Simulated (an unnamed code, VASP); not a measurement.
**BaS: VASP beside the unnamed code**

```
CELL_PARAMETERS angstrom
0.00000 3.17550 3.22598
3.17550 0.00000 3.22598
3.17550 3.17550 0.00000
ATOMIC_POSITIONS crystal
Ba 0.00000 0.00000 0.00000
S 0.50000 0.50000 0.50000
```

Change from the starting cell: epitaxial_xy strain -1.1%.

Alike in both runs: task single point; functional r2SCAN; k mesh 8 × 8 × 8; no spin polarisation.

|  | VASP | unnamed code |
| --- | --- | --- |
| version | VASP 6.6.1 | unnamed code |
| potentials or method | VASP PAW PBE potentials, release 64 (Ba_sv, S) | plane waves, PAW |
| plane-wave cutoff (eV) | 520 | 500 |
| occupations | gaussian, width 0.01 eV | fixed |
| valence electrons in the cell | 16 | 16 |

|  | VASP | unnamed code | unnamed code less VASP |
| --- | --- | --- | --- |
| gap on the k mesh at the Fermi level (eV) | 2.44 | 2.53 | +0.092 |
| pressure (GPa) | 1.5 | 0.9 | -0.60 |
| traceless stress, the component that is largest in VASP (GPa) | -0.99 | -0.91 | +0.081 |

VASP's potentials were made for PBE, not for r2SCAN.

Spin-orbit coupling is off throughout.

Cost of the runs:

- unnamed code: 3.3 s of wall time on 4 threads (processor not recorded), started by `dft run input.yaml --threads 4 --pin off --max-ram 3686MiB --backend cpu --events-out ev --progress --plain --runs-dir out`.

Each run was timed once on a shared host, so it is rough. A run may also have computed things that aren't shown. The unnamed code was a development build. These times show the scale of the cost.
